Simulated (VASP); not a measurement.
# Sr (Im-3m) in VASP: notebook

Sr is run at these levels: LDA, PBE, r2SCAN; tasks: single point.

Everything below comes from runs of VASP 6.6.1. Logs are shortened: lines on timing, memory, paths and dates and some standing lists are left out, and cuts for length are marked.

### 1 The cell of the first run

The structure is cubic, space group Im-3m (No. 229). The conventional cell has a = 4.766 Å, b = 4.766 Å, c = 4.766 Å, α = 90.00°, β = 90.00°, γ = 90.00°. Within 5.4 Å of Sr (site symmetry m-3m) lie 14 Sr at 4.13 to 4.77 Å.

This isn't the form of Sr at room conditions, which is fcc.

### 2 Single point, LDA (strained)

File INCAR:

```
SYSTEM = Sr
PREC = Accurate
ENCUT = 520
EDIFF = 1E-6
ISMEAR = 0
SIGMA = 0.1
LREAL = .FALSE.
LASPH = .TRUE.
NELM = 100
ALGO = Normal
ISIF = 2
LWAVE = .FALSE.
LCHARG = .FALSE.
NBANDS = 11
```

File KPOINTS:

```
regular mesh
0
G
  12 12 12
  0 0 0
```

File POSCAR:

```
Sr
1.0
   -2.3829262500      2.3829262500      2.3829262500
    2.3829262500     -2.3829262500      2.3829262500
    2.3829262500      2.3829262500     -2.3829262500
Sr
1
Direct
    0.0000000000      0.0000000000      0.0000000000
```

Potentials or basis: VASP PAW LDA potentials, release 64 (Sr_sv).

Run with:

```bash
cat potpaw_LDA.64/Sr_sv/POTCAR > POTCAR
mpirun -np 1 vasp_std > vasp.out
```

OUTCAR:

```text
SYSTEM = Sr
   PREC = Accurate
   ENCUT = 520
   EDIFF = 1E-6
   ISMEAR = 0
   LREAL = .FALSE.
   LASPH = .TRUE.
   NELM = 100
   ISIF = 2

 ion  position               nearest neighbor table
   1  0.000  0.000  0.000-

  LATTYP: Found a body centered cubic cell.
 ALAT       =     4.7658525000

  Lattice vectors:

 A1 = (  -2.3829262500,   2.3829262500,   2.3829262500)
 A2 = (   2.3829262500,  -2.3829262500,   2.3829262500)
 A3 = (   2.3829262500,   2.3829262500,  -2.3829262500)

Analysis of symmetry for initial positions (statically):
=====================================================================
 Subroutine PRICEL returns:
 Original cell was already a primitive cell.

 Routine SETGRP: Setting up the symmetry group for a
 body centered cubic supercell.

 Subroutine GETGRP returns: Found 48 space group operations
 (whereof 48 operations were pure point group operations)
 out of a pool of 48 trial point group operations.

The static configuration has the point symmetry O_h .

Analysis of symmetry for dynamics (positions and initial velocities):
=====================================================================
 Subroutine PRICEL returns:
 Original cell was already a primitive cell.

 Routine SETGRP: Setting up the symmetry group for a
 body centered cubic supercell.

 Subroutine GETGRP returns: Found 48 space group operations
 (whereof 48 operations were pure point group operations)
 out of a pool of 48 trial point group operations.

The dynamic configuration has the point symmetry O_h .

 Subroutine INISYM returns: Found 48 space group operations
 (whereof 48 operations are pure point group operations),
 and found     1 'primitive' translations

----------------------------------------------------------------------------------------

                                     Primitive cell

  volume of cell :      54.1242

  direct lattice vectors                    reciprocal lattice vectors
    -2.382926250  2.382926250  2.382926250     0.000000000  0.209826049  0.209826049
     2.382926250 -2.382926250  2.382926250     0.209826049  0.000000000  0.209826049
     2.382926250  2.382926250 -2.382926250     0.209826049  0.209826049  0.000000000

  length of vectors
     4.127349336  4.127349336  4.127349336     0.296738844  0.296738844  0.296738844

  position of ions in fractional coordinates (direct lattice)
     0.000000000  0.000000000  0.000000000

  ion indices of the primitive-cell ions
   primitive index   ion index
                 1           1

----------------------------------------------------------------------------------------

 KPOINTS: regular mesh

Automatic generation of k-mesh.
 Grid dimensions read from file:
 generate k-points for:   12   12   12

 Generating k-lattice:

  Cartesian coordinates                     Fractional coordinates (reciprocal lattice)
     0.000000000  0.017485504  0.017485504     0.083333333  0.000000000  0.000000000
     0.017485504  0.000000000  0.017485504     0.000000000  0.083333333  0.000000000
     0.017485504  0.017485504  0.000000000     0.000000000  0.000000000  0.083333333

  Length of vectors
     0.024728237  0.024728237  0.024728237

  Shift w.r.t. Gamma in fractional coordinates (k-lattice)
     0.000000000  0.000000000  0.000000000

 Subroutine IBZKPT returns following result:
 ===========================================

 Found     72 irreducible k-points:

 Following reciprocal coordinates:
            Coordinates               Weight
  0.000000  0.000000  0.000000      1.000000
  0.083333  0.000000  0.000000     12.000000
  0.166667  0.000000  0.000000     12.000000
  0.250000  0.000000  0.000000     12.000000
  0.333333  0.000000  0.000000     12.000000
  0.416667  0.000000  0.000000     12.000000
[... 16 lines left out ...]
  0.333333  0.083333  0.083333     24.000000
  0.416667  0.083333  0.083333     12.000000
 [... further k-points ...]
   k-points           NKPTS =     72   k-points in BZ     NKDIM =     72   number of bands    NBANDS=     11
   number of dos      NEDOS =    301   number of ions     NIONS =      1
   total plane-waves  NPLWV =  32768
   dimension x,y,z NGX =    32 NGY =   32 NGZ =   32
   dimension x,y,z NGXF=    64 NGYF=   64 NGZF=   64
   ions per type =               1
   NGX,Y,Z   is equivalent  to a cutoff of  12.89, 12.89, 12.89 a.u.
   NGXF,Y,Z  is equivalent  to a cutoff of  25.78, 25.78, 25.78 a.u.
 SYSTEM =  Sr
   PREC   = accura    normal or accurate (medium, high low for compatibility)
   ISTART =      0    job   : 0-new  1-cont  2-samecut
   ICHARG =      2    charge: 1-file 2-atom 10-const
   ISPIN  =      1    spin polarized calculation?
   LNONCOLLINEAR =      F non collinear calculations
   LSORBIT =      F    spin-orbit coupling
   LASPH  =      T    aspherical Exc in radial PAW
   ENCUT  =  520.0 eV  38.22 Ry    6.18 a.u.   7.67  7.67  7.67*2*pi/ulx,y,z
   NELM   =    100;   NELMIN=  2; NELMDL= -5     # of ELM steps
   EDIFF  = 0.1E-05   stopping-criterion for ELM
   LREAL  =      F    real-space projection
   EDIFFG = 0.1E-04   stopping-criterion for IOM
   NSW    =      0    number of steps for IOM
   IBRION =     -1    ionic relax: 0-MD 1-quasi-New 2-CG
   NFREE  =      0    steps in history (QN), initial steepest desc. (CG)
   ISIF   =      2    stress and relaxation
   ISYM   =      2    0-nonsym 1-usesym 2-fastsym
   POTIM  = 0.5000    time-step for ionic-motion
   TEBEG  =    0.0;   TEEND  =   0.0 temperature during run
   PSTRESS=    0.0 pullay stress
   NELECT =      10.0000    total number of electrons
   NUPDOWN=      -1.0000    fix difference up-down
   EMIN   =  10.00;   EMAX   =-10.00  energy-range for DOS
   EFERMI =   0.00;   METHOD = LEGACY
   ISMEAR =     0;   SIGMA  =   0.10  broadening in eV -4-tet -1-fermi 0-gaus
   EFERMI_NEDOS =   21; number of points for ismear=-14 and -15
   IALGO  =     38    algorithm
   IMIX   =      4    mixing-type and parameters
     AMIX     =   0.40;   BMIX     =  1.00
     AMIX_MAG =   1.60;   BMIX_MAG =  1.00
  volume/ion in A,a.u.               =      54.12       365.25
  Fermi-wavevector in a.u.,A,eV,Ry     =   0.932419  1.762016 11.828964  0.869404
  Thomas-Fermi vector in A             =   2.059014
   LORBIT       =      0    0 simple, 1 ext, 2 COOP (PROOUT), +10 PAW based schemes
   GGA     = CA    functional components
   LHFCALC =     F    Hartree Fock is set to
   AEXX    =    0.0000 exact exchange contribution
   IVDW    =     0    specifies the selected vdW correction
   LEPSILON=     F    determine dielectric tensor
   LRPA    =     F    only Hartree local field effects (RPA)
 non-spin polarized calculation
 Gauss-broadening in eV      SIGMA  =   0.10
  energy-cutoff  :      520.00
  volume of cell :       54.12
 maximum number of plane-waves:      1484
   NGX = 15   NGY = 15   NGZ = 15

 number of electron      10.0000000 magnetization

 Free energy of the ion-electron system (eV)
  ---------------------------------------------------
  ext. energy  EPLUGINS =         0.00000000
  ---------------------------------------------------
  free energy    TOTEN  =        -1.87013068 eV

  energy without entropy =       -1.86458653  energy(sigma->0) =       -1.86735860

 E-fermi :   1.4819     XC(G=0):  -7.6056

 val. band max:        1.4716010621   @ k =  -0.4167   0.5000   0.3333
 cond. band min:       1.4933063323   @ k =  -0.4167  -0.4167   0.1667
 fundamental gap:      0.0217052702
 Fermi energy:         1.4819020165

 k-point     1 :       0.0000    0.0000    0.0000
  band No.  band energies     occupation
      1     -34.9508      2.00000
      2     -16.9287      2.00000
      3     -16.9287      2.00000
      4     -16.9287      2.00000
      5      -2.2052      2.00000
      6       3.7508      0.00000
      7       3.7508      0.00000
      8       3.7508      0.00000
      9       5.1191      0.00000
     10       5.1191      0.00000
     11       9.6740      0.00000

 k-point     2 :       0.0833    0.0000    0.0000
  band No.  band energies     occupation
      1     -34.9497      2.00000
      2     -16.9436      2.00000
      3     -16.9336      2.00000
      4     -16.9287      2.00000
      5      -2.0841      2.00000
      6       3.6473      0.00000
      7       3.6814      0.00000
      8       3.8679      0.00000
      9       4.9664      0.00000
     10       5.1141      0.00000
     11       9.7964      0.00000

 k-point     3 :       0.1667    0.0000    0.0000
  band No.  band energies     occupation
      1     -34.9465      2.00000
      2     -16.9841      2.00000
      3     -16.9468      2.00000
      4     -16.9287      2.00000
      5      -1.7330      2.00000
      6       3.3815      0.00000
      7       3.3929      0.00000
      8       4.2144      0.00000
      9       4.8072      0.00000
     10       5.1208      0.00000
     11       9.9224      0.00000

 k-point     4 :       0.2500    0.0000    0.0000
  band No.  band energies     occupation
      1     -34.9423      2.00000
      2     -17.0384      2.00000
      3     -16.9649      2.00000
      4     -16.9287      2.00000
      5      -1.1901      2.00000
      6       2.8791      0.00000
      7       3.0947      0.00000
      8       4.7741      0.00000
      9       4.8623      0.00000
     10       5.1815      0.00000
     11       9.4272      0.00000
[... 239 lines left out ...]
 k-point    22 :       0.2500    0.0833    0.0833
  band No.  band energies     occupation
      1     -34.9373      2.00000
      2     -17.0937      2.00000
      3     -16.9829      2.00000
      4     -16.9417      2.00000
      5      -0.3174      2.00000
      6       2.3093      0.00000
      7       2.6205      0.00000
      8       5.1003      0.00000
      9       5.3928      0.00000
     10       5.7527      0.00000
     11       7.9091      0.00000

 k-point    23 :       0.3333    0.0833    0.0833
  band No.  band energies     occupation
      1     -34.9345      2.00000
      2     -17.1200      2.00000
      3     -17.0019      2.00000
      4     -16.9424      2.00000
      5       0.3363      2.00000
      6       1.9444      0.00000
      7       2.4736      0.00000
      8       5.0899      0.00000
      9       5.5468      0.00000
     10       6.3648      0.00000
     11       7.1553      0.00000

 k-point    24 :       0.4167    0.0833    0.0833
  band No.  band energies     occupation
      1     -34.9335      2.00000
      2     -17.1294      2.00000
      3     -17.0092      2.00000
      4     -16.9427      2.00000
      5       0.6713      2.00000
      6       1.7551      0.00011
      7       2.4239      0.00000
      8       5.0141      0.00000
      9       5.6168      0.00000
     10       6.5918      0.00000
     11       7.0332      0.00000

 [... further k-points ...]
[... 5 lines left out ...]
  --------------------------------------------------------------------------------------
  -------------------------------------------------------------------------------------
  Total       -0.4888935     -0.4888935     -0.4888935     -0.0000000      0.0000000     -0.0000000
  in kB      -14.4721493    -14.4721493    -14.4721493     -0.0000000      0.0000000     -0.0000000
  external PRESSURE =     -14.4721493 kB  Pullay stress =       0.0000000 kB

 VOLUME and BASIS-vectors are now :
 -----------------------------------------------------------------------------
  energy-cutoff  :      520.00
  volume of cell :       54.12
      direct lattice vectors                 reciprocal lattice vectors
    -2.382926250  2.382926250  2.382926250     0.000000000  0.209826049  0.209826049
     2.382926250 -2.382926250  2.382926250     0.209826049  0.000000000  0.209826049
     2.382926250  2.382926250 -2.382926250     0.209826049  0.209826049  0.000000000

 POSITION                                       TOTAL-FORCE (eV/Angst)
 -----------------------------------------------------------------------------------
      0.00000      0.00000      0.00000         0.000000      0.000000      0.000000
 -----------------------------------------------------------------------------------
    total drift:                                0.000000      0.000000     -0.000000

  FREE ENERGIE OF THE ION-ELECTRON SYSTEM (eV)
  ---------------------------------------------------
  free  energy   TOTEN  =        -1.8701306772 eV

  energy  without entropy=       -1.8645865274  energy(sigma->0) =       -1.86735860
```

It took 13 s on 1 thread of Intel Xeon Platinum 8488C (Sapphire Rapids), shared host; peak memory 0.17 GiB.

Results:

* Free energy: -1.8701 eV
* Pressure: -1.4 GPa
* Band gap on the k mesh: zero (bands 5 and 6 overlap by 0.52 eV)

Caveat: the cell differs from its parent crystal (strained).

### 3 Single point, PBE (strained)

File INCAR:

```
SYSTEM = Sr
PREC = Accurate ; ENCUT = 520
EDIFF = 1E-6 ; ISMEAR = 0
SIGMA = 0.1 ; LREAL = .False.
LASPH = .True. ; NELM = 100
ALGO = Fast ; ISIF = 2
LWAVE = .False. ; LCHARG = .False.
GGA = PE ; NBANDS = 11
```

File KPOINTS:

```
regular mesh
0
Gamma
  12 12 12
  0 0 0
```

File POSCAR:

```
Sr
1.0
   -2.5253465000      2.5253465000      2.5253465000
    2.5253465000     -2.5253465000      2.5253465000
    2.5253465000      2.5253465000     -2.5253465000
Sr
1
Direct
    0.0000000000      0.0000000000      0.0000000000
```

Potentials or basis: VASP PAW PBE potentials, release 64 (Sr_sv).

Run with:

```bash
cat potpaw_PBE.64/Sr_sv/POTCAR > POTCAR
mpirun -np 1 vasp_std > vasp.out
```

Run time: 29 s. Hardware: 1 thread of Intel Xeon Platinum 8488C (Sapphire Rapids), shared host; peak memory 0.23 GiB.

The run converged. Its results:

```yaml
Free_energy: -1.5777 eV
Pressure: -1.5 GPa
Band_gap_on_the_k_mesh: zero (bands 5 and 6 overlap by 0.29 eV)
```

Levels at points of the mesh, in eV from the Fermi level:
```tsv
k point	band 2	band 3	band 4	band 5	band 6	band 7	band 8	band 9
(0.00, 0.00, 0.00)	-18.88	-18.88	-18.88	-3.43	2.14	2.14	2.14	3.29
(0.50, 0.00, 0.00)	-18.99	-18.92	-18.88	-0.95	0.02	1.16	3.06	3.68
(0.50, 0.50, 0.50)	-18.96	-18.96	-18.96	0.02	0.02	3.01	3.01	3.01
```

Caveat: the cell differs from its parent crystal (strained).

[end of part 1 of 2]

The gap in the log of VASP goes by the Fermi energy; the results here count the filled bands.